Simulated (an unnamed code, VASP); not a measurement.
As3I in VASP and in the unnamed code

```
CELL_PARAMETERS angstrom
4.91085 0.00000 0.00000
0.00000 4.91085 0.00000
0.00000 0.00000 3.70004
ATOMIC_POSITIONS crystal
As 0.00000 0.50000 0.50000
As 0.50000 0.00000 0.50000
As 0.50000 0.50000 0.00000
I 0.00000 0.00000 0.00000
```

Alike in both runs: task relaxation of cell and atoms; functional PBE; k mesh 4 × 4 × 6; occupations gaussian, width 0.1 eV; no spin polarisation.

|  | VASP | unnamed code |
| --- | --- | --- |
| version | VASP 6.6.1 | unnamed code |
| potentials or method | VASP PAW PBE potentials, release 64 (As, I) | scalar-relativistic, plane waves, PAW |
| plane-wave cutoff (eV) | 600 | 420 |
| valence electrons in the cell | 22 | 62 |

VASP gave:

| Property | Result |
| --- | --- |
| gap on the k mesh at the Fermi level, each at its own relaxed structure (eV) | none |
| relaxed volume (Å³/atom) | 22.44 |
| relaxed length of the cell vector where the two differ most in proportion (Å) | 3.624 |

Which values does the unnamed code return?

gap on the k mesh at the Fermi level, each at its own relaxed structure (eV): none; relaxed volume (Å³/atom): 22.42; relaxed length of the cell vector where the two differ most in proportion (Å): 3.610.

A gap of «none» marks a metal or a gap that the smearing closes. VASP's potentials hold 22 valence electrons a cell and the unnamed code's 62, so a difference there can come from the potentials and not from the codes.

Neither program's run includes spin-orbit coupling.

How long it took:

- unnamed code: 23 s of wall time on 1 thread of an Arm Neoverse V1, started by `dft run input.yaml --threads 1 --pin off --max-ram 2560MiB --backend cpu --events-out ev --progress --plain --runs-dir out`.

Each time is that of a single run on a host shared with other jobs, which can slow it. The unnamed code's time covers its whole relaxation, of 4 steps. The unnamed code was a development build.
